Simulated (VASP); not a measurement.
Here is a VASP 6.6.1 calculation.

INCAR

```
PREC = Accurate
ENCUT = 520
EDIFF = 1E-6
ISMEAR = -1
SIGMA = 0.02
LREAL = F
LASPH = T
NELM = 100
ALGO = Normal
ISIF = 2
LWAVE = F
LCHARG = F
LDIPOL = T
IDIPOL = 3
DIPOL = 0.5 0.5 0.303
GGA = PE
NBANDS = 18
```

File KPOINTS:

```
Automatic mesh
0
Gamma
  12 12 1
```

File POSCAR:

```
PtS2
1.0
    3.5754545132      0.0000000000      0.0000000000
   -1.7877272566      3.0964344385      0.0000000000
    0.0000000000      0.0000000000     29.6849614792
Pt S
1 2
Direct
    0.0000000000      0.0000000000      0.3031838194
    0.3333333333      0.6666666667      0.3445564018
    0.6666666667      0.3333333333      0.2618112370
```

Potentials or basis: VASP PAW PBE potentials, release 64 (Pt, S).

The run is started by

```bash
$ cat potpaw_PBE.64/Pt/POTCAR potpaw_PBE.64/S/POTCAR > POTCAR
$ mpirun -np 1 vasp_std > vasp.out
```

Predict the band gap on the k mesh.

1.77 eV (least direct gap 1.92 eV).

What does it give for the largest force?

0.036 eV/Å.

Forces in eV/Å, atoms in the order of the input:
```
Pt   0.000  0.000  0.000
S    0.000  0.000 -0.036
S    0.000  0.000  0.036
```

Caveat: spin-orbit coupling is left out, which moves the levels of the heavy elements.

The PBE single point behind this (3 atoms in its input) took 1.7 min on one MPI rank of Intel Xeon 6975P-C (Granite Rapids). The host was shared, so the time is rough.
